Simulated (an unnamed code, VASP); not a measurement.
## CoO in VASP and in the unnamed code

File INCAR:

```
SYSTEM = CoO
  ALGO = Normal
  EDIFF = 1E-6
  ENCUT = 520
  GGA = PS
  ISIF = 2
  ISMEAR = -1
  ISPIN = 2
  LASPH = .TRUE.
  LCHARG = .FALSE.
  LMAXMIX = 4
  LORBIT = 11
  LREAL = .FALSE.
  LWAVE = .FALSE.
  MAGMOM = 2 0
  NBANDS = 18
  NELM = 150
  PREC = Accurate
  SIGMA = 0.05
```

Contents of KPOINTS:

```
k-points
0
G
  11 11 11
  0 0 0
```

The input POSCAR:

```
CoO
1.0
    1.4851228673      0.8574360872      2.4069508786
   -1.4851228673      0.8574360872      2.4069508786
    0.0000000000     -1.7148721745      2.4069508786
Co O
1 1
Direct
    0.0000000000      0.0000000000      0.0000000000
    0.5000000000      0.5000000000      0.5000000000
```

input.yaml

```yaml
crystal:
  lattice:
    - [1.4851228673, 0.8574360872, 2.4069508786]
    - [-1.4851228673, 0.8574360872, 2.4069508786]
    - [0.0, -1.7148721745, 2.4069508786]
  atoms:
    - { symbol: Co, position: [0.0, 0.0, 0.0], spin: 2.0 }
    - { symbol: O, position: [0.5, 0.5, 0.5] }
kpoints:
  mp_grid: { grid: [11, 11, 11] }
scf:
  occupations: { method: fermi_dirac, width: 0.05 }
hamiltonian:
  xc: pbesol
  pseudopotentials: { kind: all_electron, lapw: { basis_error: 0.0005 } }
magnetization:
  spin_polarized: true
output:
  forces: true
  stress: true
  eigenvalues: true
```

Change from the starting cell: volume scaled by 0.96.

Alike in both runs: task single point; functional PBEsol; k mesh 11 × 11 × 11; occupations fermi-dirac, width 0.05 eV; collinear spin.

```csv
,VASP,unnamed code
version,VASP 6.6.1,unnamed code
potentials or method,"VASP PAW PBE potentials, release 64 (Co, O), cutoff 520 eV","all-electron LAPW, scalar-relativistic"
```

The unnamed code gave:

| Quantity | Value |
| --- | --- |
| gap on the k mesh at the Fermi level (eV) | none |
| pressure (GPa) | -2.5 |
| traceless stress, the component that is largest in VASP (GPa) | -0.35 |
| net moment per atom (μB) | 1.42 |
| size of the moment on the site where the two differ most (μB) | 2.50 |

What did VASP give for the same quantities?

gap on the k mesh at the Fermi level (eV): none; pressure (GPa): -3.3; traceless stress, the component that is largest in VASP (GPa): -0.32; net moment per atom (μB): 1.40; size of the moment on the site where the two differ most (μB): 2.47.

VASP's potentials were made for PBE, not for PBEsol. Site moments also hang on the region over which each program counts them. A gap of «none» marks a metal or a gap that the smearing closes. The unnamed code ran all-electron here, and VASP with PAW potentials.

How long it took:

|  | VASP | unnamed code |
| --- | --- | --- |
| wall time | not given | 26 s |
| run on | 1 core | 2 threads |
| processor | Intel Xeon 6975P-C (Granite Rapids) | Arm Neoverse V2 |
| launch command | `mpirun -np 1 vasp_std > vasp.out` | `dft run input.yaml --threads 2 --pin off --max-ram 6144MiB --backend cpu --events-out ev --progress --plain --runs-dir out` |

Each time is that of a single run on a host shared with other jobs, which can slow it. A run may also have computed things that aren't shown. The unnamed code was a development build.
